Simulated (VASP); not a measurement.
A run of VASP 6.6.1 is set up as follows.

INCAR

```
SYSTEM = TaSi2
ALGO = Normal
EDIFF = 1E-6
ENCUT = 520
GGA = PE
ISIF = 2
ISMEAR = -1
LASPH = .TRUE.
LCHARG = .TRUE.
LELF = .TRUE.
LREAL = .FALSE.
LVHAR = .TRUE.
LWAVE = .FALSE.
NBANDS = 38
NELM = 60
PREC = Accurate
SIGMA = 0.05
```

Contents of KPOINTS:

```
k-points
0
G
  7 7 4
  0 0 0
```

Contents of POSCAR:

```
TaSi2
1.0
    4.7800000000      0.0000000000      0.0000000000
   -2.3900000000      4.1396014301      0.0000000000
    0.0000000000      0.0000000000      6.5640000000
Ta Si
3 6
Direct
    0.0000000000      0.5000000000      0.1666666667
    0.5000000000      0.5000000000      0.8333333333
    0.5000000000      0.0000000000      0.5000000000
    0.3333000000      0.1666500000      0.1666666667
    0.1666500000      0.8333500000      0.8333333333
    0.8333500000      0.6667000000      0.5000000000
    0.6667000000      0.8333500000      0.1666666667
    0.8333500000      0.1666500000      0.8333333333
    0.1666500000      0.3333000000      0.5000000000
```

Potentials or basis: VASP PAW PBE potentials, release 64 (Ta_pv, Si).

Run with:

```sh
$ cat potpaw_PBE.64/Ta_pv/POTCAR potpaw_PBE.64/Si/POTCAR > POTCAR
$ mpirun -np 1 vasp_std > vasp.out
```

Predict the pressure.

3.6 GPa.

Predict the largest force.

0.790 eV/Å.

What does it give for the band gap on the k mesh?

Zero (an odd number of electrons rules out a gap without spin polarisation).

Stress tensor (GPa, compression positive):
```
2.65 0.00 0.00
0.00 2.65 0.00
0.00 0.00 5.55
```

Caveat: the cell stands under pressure; spin-orbit coupling is left out, which moves the levels of the heavy elements; an odd number of electrons without spin polarisation forces a metal; a magnetic or distorted state may lie lower.

Run time: the PBE single point behind this (9 atoms in its input) took 2.9 min of wall time on one MPI rank of AMD EPYC 7R43 (Zen 3). The host was shared, so the time is rough.
